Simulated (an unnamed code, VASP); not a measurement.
One calculation of Mg2S, two programs

```
Mg S
1.0
     3.62133    0.00000    0.00000
    -1.81067    3.13616    0.00000
     0.00000    0.00000   11.10488
Mg S
4 2
Direct
  0.00000 0.00000 0.00000
  0.66667 0.33333 0.27569
  0.33333 0.66667 0.72431
  0.00000 0.00000 0.50000
  0.66667 0.33333 0.86218
  0.33333 0.66667 0.13782
```

Alike in both runs: functional PBE; k mesh 12 × 12 × 4; occupations gaussian, width 0.1 eV; no spin polarisation.

The unnamed code relaxed the structure, and its values are those at the end. VASP's run is a single point on that final structure, the one shown.

```csv
,VASP,unnamed code
version,VASP 6.6.1,unnamed code
potentials or method,"VASP PAW PBE potentials, release 64 (Mg, S)","scalar-relativistic, plane waves, PAW"
plane-wave cutoff (eV),520,420
valence electrons in the cell,20,52
```

VASP gave:

```
gap on the k mesh at the Fermi level (eV) : none
pressure (GPa)                            : -0.2
```

Q: Estimate the unnamed code's values.

A: gap on the k mesh at the Fermi level (eV): none; pressure (GPa): 0.0.

A gap of «none» marks a metal or a gap that the smearing closes. With one functional, cell and mesh, what is left measures potentials, basis and numerics. VASP's potentials hold 20 valence electrons a cell and the unnamed code's 52, so a difference there can come from the potentials and not from the codes.

How long it took:

|  | unnamed code | VASP |
| --- | --- | --- |
| wall time | 30 s | not given |
| run on | 1 thread | 1 core |
| processor | Intel Xeon 6975P-C (Granite Rapids) | Intel Xeon 6975P-C (Granite Rapids) |
| launch command | `dft run input.yaml --threads 1 --pin off --max-ram 2560MiB --backend cpu --events-out ev --progress --plain --runs-dir out` | `mpirun -np 1 vasp_std > vasp.out` |

Each run was timed once on a host shared with other jobs, which can slow it. The unnamed code's time covers its whole relaxation, of 4 steps. The unnamed code was a development build. These times show the scale of the cost.
